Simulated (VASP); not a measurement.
# LaPPd3 (I-43m) in VASP: single point with PBE

Aim: the single point of LaPPd3 with PBE.

Everything below comes from runs of VASP 6.6.1. Logs are shortened: lines on timing, memory, paths and dates and some standing lists are left out, and cuts for length are marked.

### Step 1. The cell of the first run

The structure is cubic, space group I-43m (No. 217). Conventional cell: a = 9.115 Å, b = 9.115 Å, c = 9.115 Å, α = 90.00°, β = 90.00°, γ = 90.00°. Within 4.0 Å of La (site symmetry -43m) lie 4 P at 3.00 Å and 12 Pd at 3.50 Å. Within 3.9 Å of La (site symmetry -42m) lie 12 Pd at 3.00 to 3.26 Å and 4 P at 3.74 Å. Pd (site symmetry m) has 2 P at 2.39 to 2.45 Å and 6 Pd at 2.88 to 3.05 Å and 3 La at 3.00 to 3.26 Å within 3.3 Å. Within 3.2 Å of P (site symmetry 3m) lie 6 Pd at 2.39 to 2.45 Å and 1 La at 3.00 Å.

### Step 2. Single point, PBE

INCAR

```
SYSTEM = LaPPd3
ALGO = Normal ; EDIFF = 1E-6
ENCUT = 520 ; GGA = PE
ISIF = 2 ; ISMEAR = -1
LASPH = .TRUE. ; LCHARG = .FALSE.
LREAL = Auto ; LWAVE = .FALSE.
NBANDS = 108 ; NELM = 80
PREC = Accurate ; SIGMA = 0.15
```

KPOINTS

```
k-points
0
G
  6 6 6
  0 0 0
```

POSCAR

```
LaPPd3
1.0
   -4.5574975739      4.5574975739      4.5574975739
    4.5574975739     -4.5574975739      4.5574975739
    4.5574975739      4.5574975739     -4.5574975739
La Pd P
4 12 4
Direct
    0.0000000000      0.0000000000      0.0000000000
    0.0000000000      0.5000000000      0.5000000000
    0.5000000000      0.0000000000      0.5000000000
    0.5000000000      0.5000000000      0.0000000000
    0.3165719831      0.3165719831      0.5396103128
    0.6834280169      0.2230383297      0.0000000000
    0.7769616703      0.7769616703      0.4603896872
    0.2230383297      0.6834280169      0.0000000000
    0.5396103128      0.3165719831      0.3165719831
    1.0000000000      0.6834280169      0.2230383297
    0.4603896872      0.7769616703      0.7769616703
    0.0000000000      0.2230383297      0.6834280169
    0.3165719831      0.5396103128      0.3165719831
    0.2230383297      0.0000000000      0.6834280169
    0.7769616703      0.4603896872      0.7769616703
    0.6834280169      1.0000000000      0.2230383297
    0.6197932251      0.6197932251      0.6197932251
    0.3802067749      0.0000000000      0.0000000000
    0.0000000000      0.0000000000      0.3802067749
    0.0000000000      0.3802067749      0.0000000000
```

Potentials or basis: VASP PAW PBE potentials, release 64 (La, Pd, P).

The run is started by

```bash
$ cat potpaw_PBE.64/La/POTCAR potpaw_PBE.64/Pd/POTCAR potpaw_PBE.64/P/POTCAR > POTCAR
$ mpirun -np 1 vasp_std > vasp.out
```

OUTCAR:

```text
SYSTEM = LaPPd3
   EDIFF = 1E-6
   ENCUT = 520
   GGA = PE
   ISIF = 2
   ISMEAR = -1
   LASPH = .TRUE.
   LREAL = Auto
   NELM = 80
   PREC = Accurate

 ion  position               nearest neighbor table
   1  0.000  0.000  0.000-  17 3.00  18 3.00  19 3.00  20 3.00   8 3.50  10 3.50  12 3.50  14 3.50
                            16 3.50   9 3.50  13 3.50   5 3.50   6 3.50   7 3.50  15 3.50  11 3.50
   2  0.000  0.500  0.500-   9 3.00  10 3.00  11 3.00  12 3.00   7 3.26   8 3.26   5 3.26  13 3.26
                            14 3.26  15 3.26   6 3.26  16 3.26
   3  0.500  0.000  0.500-  13 3.00  14 3.00  15 3.00  16 3.00  11 3.26  12 3.26   5 3.26   6 3.26
                             7 3.26   9 3.26   8 3.26  10 3.26
   4  0.500  0.500  0.000-   5 3.00   6 3.00   7 3.00   8 3.00   9 3.26  10 3.26  11 3.26  13 3.26
                            15 3.26  16 3.26  14 3.26  12 3.26
   5  0.317  0.317  0.540-  19 2.39  17 2.45   9 2.88  13 2.88   4 3.00  14 3.05  15 3.05  12 3.05
                            11 3.05   3 3.26   2 3.26   1 3.50
   6  0.683  0.223  0.000-  20 2.39  18 2.45  11 2.88  16 2.88   4 3.00   9 3.05  14 3.05  15 3.05
                            10 3.05   2 3.26   3 3.26   1 3.50
   7  0.777  0.777  0.460-  17 2.39  19 2.45  12 2.88  14 2.88   4 3.00  10 3.05  16 3.05   9 3.05
                            13 3.05   3 3.26   2 3.26   1 3.50
   8  0.223  0.683  0.000-  18 2.39  20 2.45  10 2.88  15 2.88   4 3.00  11 3.05  12 3.05  13 3.05
                            16 3.05   3 3.26   2 3.26   1 3.50
   9  0.540  0.317  0.317-  18 2.39  17 2.45   5 2.88  13 2.88   2 3.00  15 3.05  16 3.05   7 3.05
                             6 3.05   3 3.26   4 3.26   1 3.50
  10  0.000  0.683  0.223-  19 2.39  20 2.45   8 2.88  15 2.88   2 3.00   7 3.05  13 3.05  14 3.05
                             6 3.05   3 3.26   4 3.26   1 3.50
  11  0.460  0.777  0.777-  17 2.39  18 2.45   6 2.88  16 2.88   2 3.00  14 3.05   5 3.05   8 3.05
                            13 3.05   3 3.26   4 3.26   1 3.50
  12  0.000  0.223  0.683-  20 2.39  19 2.45   7 2.88  14 2.88   2 3.00  15 3.05  16 3.05   8 3.05
                             5 3.05   4 3.26   3 3.26   1 3.50
  13  0.317  0.540  0.317-  20 2.39  17 2.45   5 2.88   9 2.88   3 3.00  10 3.05  11 3.05   8 3.05
                             7 3.05   2 3.26   4 3.26   1 3.50
  14  0.223  0.000  0.683-  18 2.39  19 2.45   7 2.88  12 2.88   3 3.00  11 3.05   6 3.05   5 3.05
                            10 3.05   4 3.26   2 3.26   1 3.50
  15  0.777  0.460  0.777-  17 2.39  20 2.45   8 2.88  10 2.88   3 3.00   6 3.05  12 3.05   5 3.05
                             9 3.05   2 3.26   4 3.26   1 3.50
  16  0.683  0.000  0.223-  19 2.39  18 2.45   6 2.88  11 2.88   3 3.00  12 3.05   9 3.05   7 3.05
                             8 3.05   2 3.26   4 3.26   1 3.50
  17  0.620  0.620  0.620-   7 2.39  11 2.39  15 2.39   5 2.45  13 2.45   9 2.45   1 3.00
  18  0.380  0.000  0.000-   8 2.39   9 2.39  14 2.39  11 2.45   6 2.45  16 2.45   1 3.00
  19  0.000  0.000  0.380-   5 2.39  10 2.39  16 2.39  12 2.45  14 2.45   7 2.45   1 3.00
  20  0.000  0.380  0.000-   6 2.39  12 2.39  13 2.39   8 2.45  10 2.45  15 2.45   1 3.00

  LATTYP: Found a body centered cubic cell.
 ALAT       =     9.1149951478

  Lattice vectors:

 A1 = (  -4.5574975739,   4.5574975739,   4.5574975739)
 A2 = (   4.5574975739,  -4.5574975739,   4.5574975739)
 A3 = (   4.5574975739,   4.5574975739,  -4.5574975739)

Analysis of symmetry for initial positions (statically):
=====================================================================
 Subroutine PRICEL returns:
 Original cell was already a primitive cell.

 Routine SETGRP: Setting up the symmetry group for a
 body centered cubic supercell.

 Subroutine GETGRP returns: Found 24 space group operations
 (whereof 24 operations were pure point group operations)
 out of a pool of 48 trial point group operations.

The static configuration has the point symmetry T_d .

Analysis of symmetry for dynamics (positions and initial velocities):
=====================================================================
 Subroutine PRICEL returns:
 Original cell was already a primitive cell.

 Routine SETGRP: Setting up the symmetry group for a
 body centered cubic supercell.

 Subroutine GETGRP returns: Found 24 space group operations
 (whereof 24 operations were pure point group operations)
 out of a pool of 48 trial point group operations.

The dynamic configuration has the point symmetry T_d .

 Subroutine INISYM returns: Found 24 space group operations
 (whereof 24 operations are pure point group operations),
 and found     1 'primitive' translations

----------------------------------------------------------------------------------------

                                     Primitive cell

  volume of cell :     378.6512

  direct lattice vectors                    reciprocal lattice vectors
    -4.557497574  4.557497574  4.557497574     0.000000000  0.109709329  0.109709329
     4.557497574 -4.557497574  4.557497574     0.109709329  0.000000000  0.109709329
     4.557497574  4.557497574 -4.557497574     0.109709329  0.109709329  0.000000000

  length of vectors
     7.893817353  7.893817353  7.893817353     0.155152421  0.155152421  0.155152421

  position of ions in fractional coordinates (direct lattice)
     0.000000000  0.000000000  0.000000000
     0.000000000  0.500000000  0.500000000
     0.500000000  0.000000000  0.500000000
     0.500000000  0.500000000  0.000000000
     0.316571983  0.316571983  0.539610313
     0.683428017  0.223038330  0.000000000
[... 12 lines left out ...]
     0.000000000  0.000000000  0.380206775
     0.000000000  0.380206775  0.000000000

  ion indices of the primitive-cell ions
   primitive index   ion index
                 1           1
                 2           2
                 3           3
                 4           4
                 5           5
                 6           6
[... 12 lines left out ...]
                19          19
                20          20

----------------------------------------------------------------------------------------

 KPOINTS: k-points

Automatic generation of k-mesh.
 Grid dimensions read from file:
 generate k-points for:    6    6    6

 Generating k-lattice:

  Cartesian coordinates                     Fractional coordinates (reciprocal lattice)
     0.000000000  0.018284888  0.018284888     0.166666667  0.000000000  0.000000000
     0.018284888  0.000000000  0.018284888     0.000000000  0.166666667  0.000000000
     0.018284888  0.018284888  0.000000000     0.000000000  0.000000000  0.166666667

  Length of vectors
     0.025858737  0.025858737  0.025858737

  Shift w.r.t. Gamma in fractional coordinates (k-lattice)
     0.000000000  0.000000000  0.000000000

 Subroutine IBZKPT returns following result:
 ===========================================

 Found     16 irreducible k-points:

 Following reciprocal coordinates:
            Coordinates               Weight
  0.000000  0.000000  0.000000      1.000000
  0.166667  0.000000  0.000000     12.000000
  0.333333  0.000000  0.000000     12.000000
  0.500000  0.000000  0.000000      6.000000
  0.166667  0.166667  0.000000     24.000000
  0.333333  0.166667 -0.000000     48.000000
[... 8 lines left out ...]
  0.500000  0.500000  0.333333     12.000000
  0.500000  0.500000  0.500000      1.000000
   k-points           NKPTS =     16   k-points in BZ     NKDIM =     16   number of bands    NBANDS=    108
   number of dos      NEDOS =    301   number of ions     NIONS =     20
   total plane-waves  NPLWV = 216000
   dimension x,y,z NGX =    60 NGY =   60 NGZ =   60
   dimension x,y,z NGXF=   120 NGYF=  120 NGZF=  120
   ions per type =               4  12   4
   NGX,Y,Z   is equivalent  to a cutoff of  12.64, 12.64, 12.64 a.u.
   NGXF,Y,Z  is equivalent  to a cutoff of  25.27, 25.27, 25.27 a.u.
 SYSTEM =  LaPPd3
   PREC   = accura    normal or accurate (medium, high low for compatibility)
   ISTART =      0    job   : 0-new  1-cont  2-samecut
   ICHARG =      2    charge: 1-file 2-atom 10-const
   ISPIN  =      1    spin polarized calculation?
   LNONCOLLINEAR =      F non collinear calculations
   LSORBIT =      F    spin-orbit coupling
   LASPH  =      T    aspherical Exc in radial PAW
   ENCUT  =  520.0 eV  38.22 Ry    6.18 a.u.  14.68 14.68 14.68*2*pi/ulx,y,z
   NELM   =     80;   NELMIN=  2; NELMDL= -5     # of ELM steps
   EDIFF  = 0.1E-05   stopping-criterion for ELM
   LREAL  =      T    real-space projection
   EDIFFG = 0.1E-04   stopping-criterion for IOM
   NSW    =      0    number of steps for IOM
   IBRION =     -1    ionic relax: 0-MD 1-quasi-New 2-CG
   NFREE  =      0    steps in history (QN), initial steepest desc. (CG)
   ISIF   =      2    stress and relaxation
   ISYM   =      2    0-nonsym 1-usesym 2-fastsym
   POTIM  = 0.5000    time-step for ionic-motion
   TEBEG  =    0.0;   TEEND  =   0.0 temperature during run
   PSTRESS=    0.0 pullay stress
   NELECT =     184.0000    total number of electrons
   NUPDOWN=      -1.0000    fix difference up-down
   EMIN   =  10.00;   EMAX   =-10.00  energy-range for DOS
   EFERMI =   0.00;   METHOD = LEGACY
   ISMEAR =    -1;   SIGMA  =   0.15  broadening in eV -4-tet -1-fermi 0-gaus
   EFERMI_NEDOS =   21; number of points for ismear=-14 and -15
   IALGO  =     38    algorithm
   IMIX   =      4    mixing-type and parameters
     AMIX     =   0.40;   BMIX     =  1.00
     AMIX_MAG =   1.60;   BMIX_MAG =  1.00
  volume/ion in A,a.u.               =      18.93       127.76
  Fermi-wavevector in a.u.,A,eV,Ry     =   1.287067  2.432203 22.538598  1.656540
  Thomas-Fermi vector in A             =   2.419103
   LORBIT       =      0    0 simple, 1 ext, 2 COOP (PROOUT), +10 PAW based schemes
   GGA     = PE    functional components
   LHFCALC =     F    Hartree Fock is set to
   AEXX    =    0.0000 exact exchange contribution
   IVDW    =     0    specifies the selected vdW correction
   LEPSILON=     F    determine dielectric tensor
   LRPA    =     F    only Hartree local field effects (RPA)
 non-spin polarized calculation
  energy-cutoff  :      520.00
  volume of cell :      378.65
 maximum number of plane-waves:     10224
   NGX = 29   NGY = 29   NGZ = 29

 number of electron     183.9999972 magnetization

 Free energy of the ion-electron system (eV)
  ---------------------------------------------------
  ext. energy  EPLUGINS =         0.00000000
  ---------------------------------------------------
  free energy    TOTEN  =      -122.65216355 eV

  energy without entropy =     -122.21340690  energy(sigma->0) =     -122.43278522

 E-fermi :   9.3006     XC(G=0): -11.5241

 val. band max:        9.2763634377   @ k =   0.1667   0.0000   0.0000
 cond. band min:       9.4591523131   @ k =   0.1667   0.1667   0.1667
 fundamental gap:      0.1827888753
 Fermi energy:         9.3006486082

 k-point     1 :       0.0000    0.0000    0.0000
  band No.  band energies     occupation
      1     -23.4685      2.00000
      2     -23.3128      2.00000
      3     -23.3026      2.00000
      4     -23.3026      2.00000
      5      -7.3083      2.00000
      6      -7.3083      2.00000
[... 96 lines left out ...]
    103      11.1785      0.00001
    104      11.1788      0.00001

 k-point     2 :       0.1667    0.0000    0.0000
  band No.  band energies     occupation
      1     -23.4685      2.00000
      2     -23.3121      2.00000
      3     -23.3032      2.00000
      4     -23.3027      2.00000
      5      -7.3091      2.00000
      6      -7.3024      2.00000
[... 1490 lines left out ...]
 k-point    16 :       0.5000    0.5000    0.5000
  band No.  band energies     occupation
      1     -23.4684      2.00000
      2     -23.3087      2.00000
      3     -23.3087      2.00000
      4     -23.3007      2.00000
      5      -7.3350      2.00000
      6      -7.3350      2.00000
[... 96 lines left out ...]
    103      11.1750      0.00001
    104      11.1750      0.00001
 [bands above 104 left out]

------------------------ aborting loop because EDIFF is reached ----------------------------------------

  FORCE on cell =-STRESS in cart. coord.  units (eV):
  Direction    XX          YY          ZZ          XY          YZ          ZX
  --------------------------------------------------------------------------------------
  -------------------------------------------------------------------------------------
  Total       -0.2971767     -0.2971767     -0.2971767     -0.0000000     -0.0000000     -0.0000000
  in kB       -1.2574364     -1.2574364     -1.2574364     -0.0000000     -0.0000000     -0.0000000
  external PRESSURE =      -1.2574364 kB  Pullay stress =       0.0000000 kB

 VOLUME and BASIS-vectors are now :
 -----------------------------------------------------------------------------
  energy-cutoff  :      520.00
  volume of cell :      378.65
      direct lattice vectors                 reciprocal lattice vectors
    -4.557497574  4.557497574  4.557497574     0.000000000  0.109709329  0.109709329
     4.557497574 -4.557497574  4.557497574     0.109709329  0.000000000  0.109709329
     4.557497574  4.557497574 -4.557497574     0.109709329  0.109709329  0.000000000

 POSITION                                       TOTAL-FORCE (eV/Angst)
 -----------------------------------------------------------------------------------
      0.00000      0.00000      0.00000        -0.000000      0.000000      0.000000
      4.55750      0.00000      0.00000        -0.000000      0.000000      0.000000
      0.00000      4.55750      0.00000        -0.000000      0.000000      0.000000
      0.00000      0.00000      4.55750        -0.000000      0.000000      0.000000
      2.45927      2.45927      0.42628        -0.002962     -0.002962      0.003591
     -2.09822      2.09822      4.13122        -0.002962      0.002962     -0.003591
[... 12 lines left out ...]
      1.73279      1.73279     -1.73279        -0.001027     -0.001027      0.001027
      1.73279     -1.73279      1.73279        -0.001027      0.001027     -0.001027
 -----------------------------------------------------------------------------------
    total drift:                               -0.000001     -0.000001     -0.000000

  FREE ENERGIE OF THE ION-ELECTRON SYSTEM (eV)
  ---------------------------------------------------
  free  energy   TOTEN  =      -122.6521635508 eV

  energy  without entropy=     -122.2134068963  energy(sigma->0) =     -122.43278522
```

Wall time 35 min (1 thread of Intel Xeon 8481C, shared host); peak memory 0.76 GiB.

What came out:

```
Free energy            : -122.6522 eV
Pressure               : -0.1 GPa
Largest force          : 0.006 eV/Å
Band gap on the k mesh : zero (bands 92 and 93 overlap by 0.01 eV)
```

Forces in eV/Å, atoms in the order of the input:
```
La   0.000  0.000  0.000
La   0.000  0.000  0.000
La   0.000  0.000  0.000
La   0.000  0.000  0.000
Pd  -0.003 -0.003  0.004
Pd  -0.003  0.003 -0.004
Pd   0.003  0.003  0.004
Pd   0.003 -0.003 -0.004
Pd   0.004 -0.003 -0.003
Pd  -0.004 -0.003  0.003
Pd   0.004  0.003  0.003
Pd  -0.004  0.003 -0.003
Pd  -0.003  0.004 -0.003
Pd   0.003 -0.004 -0.003
Pd   0.003  0.004  0.003
Pd  -0.003 -0.004  0.003
P    0.001  0.001  0.001
P    0.001 -0.001 -0.001
P   -0.001 -0.001  0.001
P   -0.001  0.001 -0.001
```

Caveat: spin-orbit coupling is left out, which moves the levels of the heavy elements.

The gap in the log of VASP goes by the Fermi energy; the results here count the filled bands.